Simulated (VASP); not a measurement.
Wanted: the native input for a VASP 6.6.1 run.

| Property | Result |
| --- | --- |
| Task | single point |
| Functional | PBE |
| Potentials or basis | VASP PAW PBE potentials, release 64 (Cs_sv, I) |
| Cutoff | 500 eV |
| k mesh | 6 × 6 × 6 |
| Occupations | gaussian, width 0.05 eV |
| Spin | no spin polarisation |
| Dipole correction | no |
| Further INCAR settings | ALGO = Normal; EDIFF = 1e-06; NBANDS = 15 |

The structure of CsI lies in POSCAR:

```
CsI
1.0
    0.0000000000      3.9050812520      3.9050812520
    3.9050812520      0.0000000000      3.9050812520
    3.9050812520      3.9050812520      0.0000000000
Cs I
1 1
Direct
    0.0000000000      0.0000000000      0.0000000000
    0.5000000000      0.5000000000      0.5000000000
```

These files were run (other wordings do the same):

INCAR

```
PREC = Accurate ; ENCUT = 500
EDIFF = 1E-6 ; ISMEAR = 0
SIGMA = 0.05 ; LREAL = F
LASPH = T ; NELM = 120
ALGO = Normal ; ISIF = 2
LWAVE = F ; LCHARG = F
GGA = PE ; NBANDS = 15
GGA_COMPAT = F
```

KPOINTS

```
Automatic mesh
0
Gamma
  6 6 6
```

Potentials or basis: VASP PAW PBE potentials, release 64 (Cs_sv, I).

Launch:

```bash
$ cat potpaw_PBE.64/Cs_sv/POTCAR potpaw_PBE.64/I/POTCAR > POTCAR
$ mpirun -np 1 vasp_std > vasp.out
```

Results of the run:

| Property | Result |
| --- | --- |
| Pressure | 0.2 GPa |
| Band gap on the k mesh | 3.90 eV |

Caveat: spin-orbit coupling is left out, which moves the levels of the heavy elements.

Wall time 26 s on 1 thread of Intel(R) Xeon(R) Platinum 8488C (Sapphire Rapids) (shared host), peak memory 0.24 GiB.
